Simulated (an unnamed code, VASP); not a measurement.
One calculation of Zr, two programs

```xyz
3
Lattice="8.0143 0.0000 0.0000 0.0000 3.5841 0.0000 0.0000 0.0000 17.6029" Properties=species:S:1:pos:R:3 pbc="T T T"
Zr    2.4546    0.0000    8.7720
Zr    0.0000    1.7921    8.8015
Zr    5.5597    0.0000    8.8309
```

Alike in both runs: functional r2SCAN; k mesh 5 × 11 × 1; occupations fermi-dirac, width 0.1 eV; no spin polarisation.

The unnamed code relaxed the structure, and its values are those at the end. VASP's run is a single point on that final structure, the one shown.

```csv
,VASP,unnamed code
version,VASP 6.6.1,unnamed code
potentials or method,"VASP PAW PBE potentials, release 64 (Zr_sv)","PAW with the unnamed code's default frozen-core files, scalar-relativistic"
plane-wave cutoff (eV),440,500
valence electrons in the cell,36,36
```

|  | VASP | unnamed code | unnamed code less VASP |
| --- | --- | --- | --- |
| rms of the force components (eV/Å) | 0.004 | 0.004 | +0.0003 |

VASP's potentials were made for PBE, not for r2SCAN. The unnamed code's warnings: stress scf threshold loose, xc potential rough in thin density.

Time and hardware:

|  | unnamed code | VASP |
| --- | --- | --- |
| wall time | 237 s | not given |
| run on | 1 thread | 1 core |
| processor | Intel Xeon 6975P-C (Granite Rapids) | Intel Xeon Platinum 8259CL (Skylake/Cascade Lake) |
| launch command | `dft run input.yaml --threads 1 --pin off --max-ram 3584MiB --backend cpu --events-out ev --progress --plain --runs-dir out` | `mpirun -np 1 vasp_std > vasp.out` |

Each time is that of a single run on a shared host, so it is rough. The unnamed code's time covers its whole relaxation, of 6 steps. The unnamed code was a development build. These times show the scale of the cost.
